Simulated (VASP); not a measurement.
Input of a VASP 6.6.1 run:

File INCAR:

```
SYSTEM = Sn32O31
ALGO = Normal
EDIFF = 1E-7
ENCUT = 520
GGA = PE
ISIF = 2
ISMEAR = 0
ISPIN = 2
LASPH = .TRUE.
LCHARG = .FALSE.
LORBIT = 11
LREAL = Auto
LUSENCCL = .FALSE.
LWAVE = .FALSE.
MAGMOM = 0 0 0 0 0 0 0 0 0 0.2 0 0 0 0 0 0 0 0 0 0 0 0 0.2 0 0 0 0.2 0 0 0 0 0 0 0 0 0 0 0 0 0 0 0 0 0 0 0 0 0 0.2 0 0 0 0.2 0 0 0 0.2 0 0 0 0 0 0.2
NBANDS = 358
NELM = 150
PREC = Accurate
SIGMA = 0.05
```

File KPOINTS:

```
k-points
0
G
  1 1 1
  0 0 0
```

Contents of POSCAR:

```
Sn32O31
1.0
   -6.7100100000      0.0000000000     -8.4439400000
   -6.7100100000      0.0000000000      8.4439400000
    6.7100100000     11.3482080000      0.0000000000
Sn O
32 31
Direct
    0.9274789915      0.1889542012      0.1162951148
    0.9313291260      0.6858243799      0.6167586674
    0.4283737319      0.1875615457      0.1142070819
    0.9297132847      0.1836085526      0.6168452303
    0.6826718108      0.4331645651      0.6153384456
    0.4338242558      0.6870424818      0.6178149412
    0.9269629949      0.6859632041      0.1143256131
    0.6784300678      0.9364969448      0.1155040408
    0.4304470244      0.1846034062      0.6148605898
    0.1610566840      0.4375077432      0.5985528804
    0.6760872470      0.4372472206      0.1132833441
    0.4281866273      0.6864848686      0.1144890044
    0.1777333353      0.9373752118      0.1149623863
    0.6780934447      0.9357186292      0.6138304531
    0.1790661662      0.4371782660      0.1153892297
    0.1829933424      0.9327037722      0.6155168871
    0.0650746404      0.0725139821      0.3872754043
    0.0630654797      0.5712888475      0.8843396736
    0.5657164984      0.0704090928      0.3832616861
    0.0619121807      0.0730820803      0.8856562256
    0.8130621577      0.3209500580      0.8839873130
    0.5607804980      0.5717391486      0.8828517337
    0.0703919336      0.5577003257      0.3894366910
    0.8166458460      0.8195665060      0.3859313209
    0.5632366121      0.0709441282      0.8839725564
    0.3111945523      0.3222519857      0.8827409075
    0.8312177460      0.3197400294      0.3896007384
    0.5662478699      0.5701764174      0.3861147019
    0.3130767735      0.8174084484      0.3832561863
    0.8126852525      0.8238706634      0.8857375493
    0.3149621123      0.3232941422      0.3879953912
    0.3132682034      0.8214966890      0.8843954836
    0.0374957793      0.9089894816      0.9463807521
    0.5394920297      0.4074674101      0.4486919843
    0.0383318327      0.4079006640      0.9463328589
    0.7860443918      0.6593361654      0.9458997841
    0.5386388750      0.9081554340      0.9464610523
    0.0418431254      0.9101428001      0.4493782834
    0.7913105491      0.1533649078      0.4466921223
    0.5359055900      0.4075605326      0.9433794718
    0.2881609458      0.6573438134      0.9453194652
    0.7911416869      0.6568197107      0.4480441613
    0.5387390459      0.9048013948      0.4435135398
    0.2896242784      0.1575423338      0.4467992758
    0.7884929577      0.1579992011      0.9462847441
    0.2936947959      0.6554870423      0.4474019796
    0.2865914987      0.1600205765      0.9457594182
    0.8433025750      0.9640608139      0.0557258206
    0.8469784028      0.4602201397      0.5541551596
    0.3406945539      0.9623732216      0.0528171473
    0.8440509556      0.9592871105      0.5547630006
    0.5941228309      0.2086060924      0.5530877732
    0.3419078870      0.4623813571      0.5570896551
    0.8400451631      0.4612012033      0.0519617186
    0.5917058003      0.7112425811      0.0528401318
    0.3448311406      0.9590916034      0.5528478485
    0.0938686043      0.2154685840      0.5557875861
    0.5908437931      0.2119715062      0.0519072606
    0.3416466708      0.4612956302      0.0527495459
    0.0906409114      0.7122282717      0.0527853433
    0.5958702318      0.7109963244      0.5552663589
    0.0917778714      0.2125240816      0.0556718960
    0.0936238707      0.7073264911      0.5536113674
```

Potentials or basis: VASP PAW PBE potentials, release 64 (Sn_d, O).

Command:

```sh
$ cat potpaw_PBE.64/Sn_d/POTCAR potpaw_PBE.64/O/POTCAR > POTCAR
$ mpirun -np 1 vasp_gam > vasp.out
```

Problem. Predict the largest force.

Solution. 0.125 eV/Å.

Problem. Predict the band gap on the k mesh.

Solution. 1.18 eV.

Problem. Predict the net moment.

Solution. 0.00 μB per cell.

Stress tensor (GPa, compression positive):
```
 0.44 -0.01  0.00
-0.01  1.30  0.01
 0.00  0.01  0.64
```

Caveat: the k points lie up to 0.66 Å⁻¹ apart; spin-orbit coupling is left out, which moves the levels of the heavy elements.

Cost: the PBE single point behind this (63 atoms in its input) took 5.8 min (wall time) on one NVIDIA H100 GPU, with one MPI rank of AMD EPYC 7R13 (Zen 3). The host and GPU were shared with other jobs.
